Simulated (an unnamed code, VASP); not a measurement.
## Two plane-wave programs on Sr

```
CELL_PARAMETERS angstrom
0.00000 2.90289 2.90289
2.90289 0.00000 2.90289
2.90289 2.90289 0.00000
ATOMIC_POSITIONS crystal
Sr 0.00000 0.00000 0.00000
```

Alike in both runs: task single point; functional LDA; k mesh 9 × 9 × 9; occupations methfessel-paxton of order 1, width 0.6 eV; no spin polarisation.

|  | VASP | unnamed code |
| --- | --- | --- |
| version | VASP 6.6.1 | unnamed code |
| potentials or method | VASP PAW LDA potentials, release 64 (Sr_sv), cutoff 500 eV | plane waves (420 eV) with PAW, scalar-relativistic |
| valence electrons in the cell | 10 | 10 |

|  | VASP | unnamed code | unnamed code less VASP |
| --- | --- | --- | --- |
| pressure (GPa) | -0.1 | 0.0 | +0.01 |

LDA's correlation is that of Perdew and Zunger in VASP and of Perdew and Wang (1992) in the unnamed code.

How long it took:

|  | VASP | unnamed code |
| --- | --- | --- |
| wall time | not given | 0.65 s |
| run on | 1 core | 2 threads |
| processor | Intel Xeon 8259CL | Arm Neoverse V1 |
| launch command | `mpirun -np 1 vasp_std > vasp.out` | `dft run input.yaml --threads 2 --pin off --max-ram 5120MiB --backend cpu --events-out ev --progress --plain --runs-dir out` |

Each time is that of a single run on a host shared with other jobs, which can slow it. A time includes anything else that the run computed. The unnamed code was a development build.
